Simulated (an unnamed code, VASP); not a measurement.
This is a calculation of GaN for VASP 6.6.1.

INCAR

```
SYSTEM = GaN
ALGO = Normal ; EDIFF = 1E-6
ENCUT = 520 ; GGA = CA
ISIF = 2 ; ISMEAR = 0
LASPH = .True. ; LCHARG = .False.
LREAL = .False. ; LWAVE = .False.
NBANDS = 26 ; NELM = 80
PREC = Accurate ; SIGMA = 0.1
```

KPOINTS

```
k-points
0
Gamma
  10 10 5
  0 0 0
```

POSCAR

```
GaN
1.0
    3.1800000000      0.0000000000      0.0000000000
   -1.5900000000      2.7539607840      0.0000000000
    0.0000000000      0.0000000000      5.1660000000
Ga N
2 2
Direct
    0.6666666667      0.3333333333      0.5000000000
    0.3333333333      0.6666666667      0.0000000000
    0.6666666667      0.3333333333      0.8750000000
    0.3333333333      0.6666666667      0.3750000000
```

Potentials or basis: VASP PAW LDA potentials, release 64 (Ga_d, N).

Run with:

```sh
$ cat potpaw_LDA.64/Ga_d/POTCAR potpaw_LDA.64/N/POTCAR > POTCAR
$ mpirun -np 1 vasp_std > vasp.out
```

Q: Translate it to the unnamed code. Potentials there: unnamed-code PAW.

A: As run (the cutoff follows the program's own potentials):

File input.yaml:

```yaml
crystal:
  lattice:
    - [3.18, 0.0, 0.0]
    - [-1.59, 2.753960784, 0.0]
    - [0.0, 0.0, 5.166]
  atoms:
    - { symbol: Ga, position: [0.6666666667, 0.3333333333, 0.5] }
    - { symbol: Ga, position: [0.3333333333, 0.6666666667, 0.0] }
    - { symbol: "N", position: [0.6666666667, 0.3333333333, 0.875] }
    - { symbol: "N", position: [0.3333333333, 0.6666666667, 0.375] }
hamiltonian:
  xc: lda
  pseudopotentials: { kind: paw }
kpoints:
  mp_grid: { grid: [10, 10, 5] }
scf:
  occupations: { method: gaussian, width: 0.1 }
output:
  forces: true
  stress: true
  eigenvalues: true
```

Potentials or basis: unnamed-code PAW.

The run is started by

```sh
$ dft run input.yaml --threads 2 --pin off --max-ram 5632MiB --backend cpu --events-out ev --progress --plain --runs-dir out
```

Both were run:

|  | VASP | unnamed code | unnamed code less VASP |
| --- | --- | --- | --- |
| gap on the k mesh at the Fermi level (eV) | 1.99 | 1.97 | -0.014 |
| least direct gap on the mesh (eV) | 1.99 | 1.97 | -0.014 |
| pressure (GPa) | -3.4 | -4.5 | -1.09 |
| traceless stress, the component that is largest in VASP (GPa) | 1.46 | 1.42 | -0.041 |
| rms of the force components (eV/Å) | 0.074 | 0.073 | -0.0009 |

LDA's correlation is that of Perdew and Zunger in VASP and of Perdew and Wang (1992) in the unnamed code. Atom by atom the forces differ by 0.001 eV/Å (rms over components).

Noted on the unnamed code's run: odd divisions of the mesh miss points on the zone boundary, where band edges often lie, so the gap on the mesh can be too wide.

How long it took:

|  | VASP | unnamed code |
| --- | --- | --- |
| wall time | not given | 4 s |
| run on | 1 core | 2 threads |
| processor | Intel Xeon Platinum 8259CL (Skylake/Cascade Lake) | Intel Xeon at 2.5 GHz (Skylake/Cascade Lake) |
| launch command | `mpirun -np 1 vasp_std > vasp.out` | `dft run input.yaml --threads 2 --pin off --max-ram 5632MiB --backend cpu --events-out ev --progress --plain --runs-dir out` |

Each time is that of a single run on a host shared with other jobs, which can slow it. A time includes anything else that the run computed. The unnamed code was a development build. These times show the scale of the cost.
